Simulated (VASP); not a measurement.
Write the native input for VASP 6.6.1 that does the following.

- Task: single point
- Functional: PBE
- Potentials or basis: VASP PAW PBE potentials, release 64 (Pb_d, S)
- Cutoff: 520 eV
- k mesh: 6 × 6 × 1
- Occupations: gaussian, width 0.1 eV
- Spin: no spin polarisation
- Dipole correction: yes
- Further INCAR settings: ALGO = Normal; EDIFF = 1e-06; NBANDS = 20

The structure of PbS2 lies in POSCAR:

```
PbS2
1.0
    3.7635334560     -0.0000003403      0.0000000000
   -1.8817664333      3.2593157511      0.0000000000
    0.0000000000      0.0000000000     29.6855380400
Pb S
1 2
Direct
    0.0000000000      0.0000000000      0.2861361654
    0.3333333333      0.6666666667      0.2294337907
    0.3333333333      0.6666666667      0.3428388744
```

The cell was built from a structure type or drawn by symmetry, and may not be a known phase.

The input as run:

INCAR

```
  PREC = Accurate
  ENCUT = 520
  EDIFF = 1E-6
  ISMEAR = 0
  SIGMA = 0.1
  LREAL = False
  LASPH = True
  NELM = 60
  ALGO = Normal
  ISIF = 2
  LWAVE = False
  LCHARG = False
  LDIPOL = True
  IDIPOL = 3
  DIPOL = 0.5 0.5 0.286
  GGA = PE
  NBANDS = 20
```

KPOINTS

```
regular mesh
0
Gamma
  6 6 1
```

Potentials or basis: VASP PAW PBE potentials, release 64 (Pb_d, S).

Launch:

```bash
$ cat potpaw_PBE.64/Pb_d/POTCAR potpaw_PBE.64/S/POTCAR > POTCAR
$ mpirun -np 1 vasp_std > vasp.out
```

It gave:

```yaml
Largest_force: 0.005 eV/Å
Band_gap_on_the_k_mesh: 0.13 eV (least direct gap 0.31 eV)
```

Caveat: spin-orbit coupling is left out, which moves the levels of the heavy elements.

Wall time 110 s on 1 thread of AMD EPYC 7R43 64-Core Processor (Zen 3), with other jobs on the host, peak memory 0.38 GiB.
